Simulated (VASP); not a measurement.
## Al4Cl: relaxation of cell and atoms with PBE

Crystal: Al4Cl.

```
CELL_PARAMETERS angstrom
-2.96420 2.96420 2.96420
2.96420 -2.96420 2.96420
2.96420 2.96420 -2.96420
ATOMIC_POSITIONS crystal
Al 0.00000 0.63058 0.00000
Al 0.36942 0.36942 0.36942
Al 0.00000 0.00000 0.63058
Al 0.63058 0.00000 0.00000
Cl 0.00000 0.00000 0.00000
```

The cell was generated, and may not be a known phase.

```yaml
Program: VASP 6.6.1
Task: relaxation of cell and atoms
Functional: PBE
Potentials_or_basis: VASP PAW PBE potentials, release 64 (Al, Cl)
Cutoff: 500 eV
k_mesh: 4 × 4 × 4
Occupations: gaussian, width 0.1 eV
Spin: no spin polarisation
Dipole_correction: no
Further_INCAR_settings: ALGO = Normal; EDIFF = 1e-07; IBRION = 2; EDIFFG = -0.04; NSW = 90; ISIF = 3
```

| Quantity | Value |
| --- | --- |
| Relaxed volume | 24.18 Å³/atom |
| Relaxed cell | a = 5.395 Å, b = 5.395 Å, c = 5.395 Å, α = 109.47°, β = 109.47°, γ = 109.47° |
| Space group after relaxing (to 0.1 Å) | Im-3m (No. 229) |
| Energy gained by relaxing | 1452.8 meV/atom |
| Ionic steps | 13 |
| Pressure after relaxing | 0.1 GPa |
| Largest force after relaxing | 0.007 eV/Å |
| Band gap on the k mesh | zero (an odd number of electrons rules out a gap without spin polarisation) |

Forces on the atoms (eV/Å):
```
Al  -0.004  0.004 -0.004
Al   0.004  0.004  0.004
Al  -0.004 -0.004  0.004
Al   0.004 -0.004 -0.004
Cl   0.000  0.000  0.000
```

Step by step:
```tsv
step	energy change (eV)	largest force (eV/Å)	pressure (GPa)	volume (Å³)
1	0.0000	8.9414	25.84	104.18
2	-6.3793	0.2411	-4.15	163.51
3	-6.5353	0.8621	-2.33	144.43
4	-6.5535	0.6722	-2.89	148.52
5	-6.5526	0.7146	-2.77	147.53
6	-6.7992	0.6617	-2.10	138.22
7	-7.0867	0.4907	1.41	117.59
8	-7.1759	0.2994	0.78	119.18
9	-7.2432	0.1198	0.00	121.63
10	-7.2374	0.0598	-1.16	126.64
11	-7.2581	0.0186	-0.64	124.10
12	-7.2584	0.0274	-0.58	123.83
13	-7.2640	0.0070	0.13	120.88
```

Final structure:
```
Al Cl
1.0
    -3.11481    3.11481    3.11481
     3.11481   -3.11481    3.11481
     3.11481    3.11481   -3.11481
Al Cl
4 1
Cartesian
  -1.5537 1.5537 4.6759
  1.5537 1.5537 1.5537
  1.5611 1.5611 -1.5611
  1.5537 4.6759 -1.5537
  -3.1148 3.1148 3.1148
```

Levels at points of the mesh, in eV from the Fermi level:
| k point | band 6 | band 7 | band 8 | band 9 | band 10 | band 11 | band 12 | band 13 |
| --- | --- | --- | --- | --- | --- | --- | --- | --- |
| (0.00, 0.00, 0.00) | -2.18 | -2.18 | -2.18 | -0.34 | -0.34 | -0.34 | 2.31 | 2.31 |
| (0.50, 0.00, 0.00) | -3.25 | -2.89 | -0.44 | -0.40 | -0.26 | 1.01 | 2.00 | 2.08 |
| (0.50, 0.50, 0.50) | -2.86 | -2.01 | -2.01 | -2.01 | 0.11 | 0.97 | 0.97 | 0.97 |

Run time: 4 min on 1 thread of Intel Xeon 8481C, with other jobs on the host, peak memory 0.23 GiB.

Caveat: the k points lie up to 0.36 Å⁻¹ apart in the final cell, too coarse for converged energies and pressures of a metal; the volume moved by over 15 % at a fixed basis, so the end points are rough.
